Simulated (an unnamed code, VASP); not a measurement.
Two plane-wave programs on BeCd2O

The input INCAR:

```
PREC = Accurate
ENCUT = 600
EDIFF = 1E-6
ISMEAR = 0
SIGMA = 0.1
LREAL = False
LASPH = True
NELM = 200
ALGO = Normal
ISIF = 2
LWAVE = False
LCHARG = False
ISPIN = 2
MAGMOM = 0 0 0 0 0 0 1 1
LORBIT = 11
GGA = PE
NBANDS = 46
GGA_COMPAT = False
```

KPOINTS

```
Automatic mesh
0
Gamma
  6 6 1
```

POSCAR

```
BeCd2O
1.0
    3.0980870737      0.0000000000      0.0000000000
    0.0000000000      3.0980870737      0.0000000000
    0.0000000000      0.0000000000     15.7367644647
Be Cd O
2 4 2
Direct
    0.5000000000      0.5000000000      0.0000000000
    0.0000000000      0.0000000000      0.0000000000
    0.0000000000      0.5000000000      0.7207402313
    0.5000000000      0.0000000000      0.2792597687
    0.5000000000      0.0000000000      0.5714184374
    0.0000000000      0.5000000000      0.4285815626
    0.5000000000      0.0000000000      0.9616772288
    0.0000000000      0.5000000000      0.0383227712
```

Input for the unnamed code:

```yaml
crystal:
  lattice:
    - [3.0980870737, 0.0, 0.0]
    - [0.0, 3.0980870737, 0.0]
    - [0.0, 0.0, 15.7367644647]
  atoms:
    - { symbol: Be, position: [0.5, 0.5, 0.0] }
    - { symbol: Be, position: [0.0, 0.0, 0.0] }
    - { symbol: Cd, position: [0.0, 0.5, 0.7207402313] }
    - { symbol: Cd, position: [0.5, 0.0, 0.2792597687] }
    - { symbol: Cd, position: [0.5, 0.0, 0.5714184374] }
    - { symbol: Cd, position: [0.0, 0.5, 0.4285815626] }
    - { symbol: O, position: [0.5, 0.0, 0.9616772288], spin: 1.0 }
    - { symbol: O, position: [0.0, 0.5, 0.0383227712], spin: 1.0 }
basis:
  ecutwfc: 420
kpoints:
  mp_grid: { grid: [6, 6, 1] }
hamiltonian:
  xc: pbe
scf:
  occupations: { method: gaussian, width: 0.1 }
  lower_state_search: "off"
output:
  forces: true
  stress: true
  eigenvalues: true
  populations: true
magnetization:
  spin_polarized: true
```

Alike in both runs: task single point; functional PBE; k mesh 6 × 6 × 1; occupations gaussian, width 0.1 eV; collinear spin.

```csv
,VASP,unnamed code
version,VASP 6.6.1,unnamed code
potentials or method,"VASP PAW PBE potentials, release 64 (Be, Cd, O)","scalar-relativistic, plane waves, PAW"
plane-wave cutoff (eV),600,420
valence electrons in the cell,64,96
```

```csv
,VASP,unnamed code,unnamed code less VASP
gap on the k mesh at the Fermi level (eV),none,none,-
pressure (GPa),0.6,0.5,-0.12
"traceless stress, the component that is largest in VASP (GPa)",2.22,2.35,+0.132
rms of the force components (eV/Å),0.126,0.122,-0.0041
net moment per atom (μB),0.00,0.00,0.000
```

Atom by atom the forces differ by 0.005 eV/Å (rms over components). A gap of «none» marks a metal or a gap that the smearing closes. The functional is the same, so the differences come from potentials, cutoffs and numerics. VASP's potentials hold 64 valence electrons a cell and the unnamed code's 96, so a difference there can come from the potentials and not from the codes. The unnamed code's warnings: seeded moment not kept.

The k mesh is coarse, so the values compare programs but aren't converged.

Time and hardware:

|  | unnamed code | VASP |
| --- | --- | --- |
| wall time | 25 s | not given |
| run on | 1 thread | 1 core |
| processor | Intel Xeon at 2.7 GHz | virtual AMD Turin |
| launch command | `dft run input.yaml --threads 1 --pin off --max-ram 2560MiB --backend cpu --events-out ev --progress --plain --runs-dir out` | `mpirun -np 1 vasp_std > vasp.out` |

Each run was timed once on a shared host, so it is rough. A run may also have computed things that aren't shown. The unnamed code was a development build.
